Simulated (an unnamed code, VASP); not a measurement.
Rh: VASP beside the unnamed code

Contents of INCAR:

```
SYSTEM = Rh
ALGO     = Fast           ! electronic algorithm
EDIFF    = 1E-7           ! SCF threshold, eV
ENCUT    = 520            ! plane-wave cutoff, eV
GGA      = PS             ! functional
ISIF     = 2              ! what is computed and relaxed
ISMEAR   = 0              ! smearing method
LASPH    = .True.         ! aspherical terms in the spheres
LCHARG   = .True.         ! write CHGCAR
LELF     = .True.         ! ELF
LREAL    = .False.        ! projectors in reciprocal space
LVHAR    = .True.       
LWAVE    = .False.        ! write WAVECAR
NBANDS   = 38             ! bands
NELM     = 60             ! most SCF steps
PREC     = Accurate       ! precision mode
SIGMA    = 0.15           ! smearing width, eV
```

File KPOINTS:

```
k-points
0
Gamma
  18 18 6
  0 0 0
```

File POSCAR:

```
Rh
1.0
    2.7558000000      0.0000000000      0.0000000000
   -1.3779000000      2.3865928077      0.0000000000
    0.0000000000      0.0000000000      9.4257000000
Rh
4
Direct
    0.0000000000      0.0000000000      0.0000000000
    0.3333333333      0.6666666667      0.2500000000
    0.0000000000      0.0000000000      0.5000000000
    0.6666666667      0.3333333333      0.7500000000
```

Input for the unnamed code:

```yaml
crystal:
  lattice:
    - [2.7558, 0.0, 0.0]
    - [-1.3779, 2.3865928077, 0.0]
    - [0.0, 0.0, 9.4257]
  atoms:
    - { symbol: Rh, position: [0.0, 0.0, 0.0] }
    - { symbol: Rh, position: [0.3333333333, 0.6666666667, 0.25] }
    - { symbol: Rh, position: [0.0, 0.0, 0.5] }
    - { symbol: Rh, position: [0.6666666667, 0.3333333333, 0.75] }
basis:
  ecutwfc: 420
kpoints:
  mp_grid: { grid: [18, 18, 6] }
hamiltonian:
  xc: pbesol
  pseudopotentials: { kind: paw, paw: { folder: soft_1 } }
scf:
  occupations: { method: gaussian, width: 0.15 }
output:
  forces: true
  stress: true
  eigenvalues: true
```

Alike in both runs: task single point; functional PBEsol; k mesh 18 × 18 × 6; occupations gaussian, width 0.15 eV; no spin polarisation.

|  | VASP | unnamed code |
| --- | --- | --- |
| version | VASP 6.6.1 | unnamed code |
| potentials or method | VASP PAW PBE potentials, release 64 (Rh_pv) | scalar-relativistic, plane waves, PAW |
| plane-wave cutoff (eV) | 520 | 420 |
| valence electrons in the cell | 60 | 68 |

VASP gave:

* gap on the k mesh at the Fermi level (eV): none
* pressure (GPa): -27.5
* traceless stress, the component that is largest in VASP (GPa): -6.64

Problem. What did the unnamed code give for the same quantities?

Solution. gap on the k mesh at the Fermi level (eV): none; pressure (GPa): -27.5; traceless stress, the component that is largest in VASP (GPa): -6.65.

VASP's potentials were made for PBE, not for PBEsol, and the unnamed code warns of the same on its side. A gap of «none» marks a metal or a gap that the smearing closes. With one functional, cell and mesh, what is left measures potentials, basis and numerics. VASP's potentials hold 60 valence electrons a cell and the unnamed code's 68, so a difference there can come from the potentials and not from the codes.

Run times:

- unnamed code: 10 s of wall time on 2 threads of an Arm Neoverse V1, started by `dft run input.yaml --threads 2 --pin off --max-ram 4096MiB --backend cpu --events-out ev --progress --plain --runs-dir out`.

Each run was timed once on a host shared with other jobs, which can slow it. A time includes anything else that the run computed. The unnamed code was a development build.
